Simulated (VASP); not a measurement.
Write the native input for VASP 6.6.1 that does the following.

* Task: relaxation of cell and atoms
* Functional: PBEsol
* Potentials or basis: VASP PAW PBE potentials, release 64 (Si, S, Se)
* Cutoff: 500 eV
* k mesh: 12 × 12 × 1
* Occupations: fermi-dirac, width 0.02 eV
* Spin: no spin polarisation
* Dipole correction: yes
* Further INCAR settings: ALGO = Normal; EDIFF = 1e-07; NELMDL = -8; IBRION = 2; EDIFFG = -0.005; NSW = 80; ISIF = 3

The structure of SiSeS lies in POSCAR:

```
SiSeS
1.0
    3.3417090241      0.0000000000      0.0000000000
   -1.6708545120      2.8940049069      0.0000000000
    0.0000000000      0.0000000000     29.5719780424
Si S Se
1 1 1
Direct
    0.3333333333      0.6666666667      0.3065302521
    0.6666666667      0.3333333333      0.3548648369
    0.6666666667      0.3333333333      0.2516314242
```

The input as run:

INCAR

```
ALGO = Normal
DIPOL = 0.5 0.5 0.304
EDIFF = 1E-7
EDIFFG = -0.005
ENCUT = 500
GGA = PS
GGA_COMPAT = F
IBRION = 2
IDIPOL = 3
ISIF = 3
ISMEAR = -1
LASPH = T
LATTICE_CONSTRAINTS = .TRUE. .TRUE. .FALSE.
LCHARG = F
LDIPOL = T
LREAL = F
LWAVE = F
NELM = 120
NELMDL = -8
NELMIN = 4
NSW = 80
PREC = Accurate
SIGMA = 0.02
```

KPOINTS

```
k-points
0
Gamma
  12 12 1
```

Potentials or basis: VASP PAW PBE potentials, release 64 (Si, S, Se).

Launch:

```sh
$ cat potpaw_PBE.64/Si/POTCAR potpaw_PBE.64/S/POTCAR potpaw_PBE.64/Se/POTCAR > POTCAR
$ mpirun -np 1 vasp_std > vasp.out
```

Results of the run:

```
Relaxed cell                          : a = 3.300 Å, b = 3.300 Å, c = 29.572 Å, α = 90.00°, β = 90.00°, γ = 120.00°
Space group after relaxing (to 0.1 Å) : P3m1 (No. 156)
Energy gained by relaxing             : 4.9 meV/atom
Ionic steps                           : 7
Band gap on the k mesh                : zero (bands 8 and 9 overlap by 0.75 eV)
```

Caveat: the relaxation moved the vacuum too, so the length across it says nothing of the material.

It took 5.8 min on 1 thread of AMD EPYC 7R13 Processor (Zen 3) (shared host), peak memory 0.38 GiB.
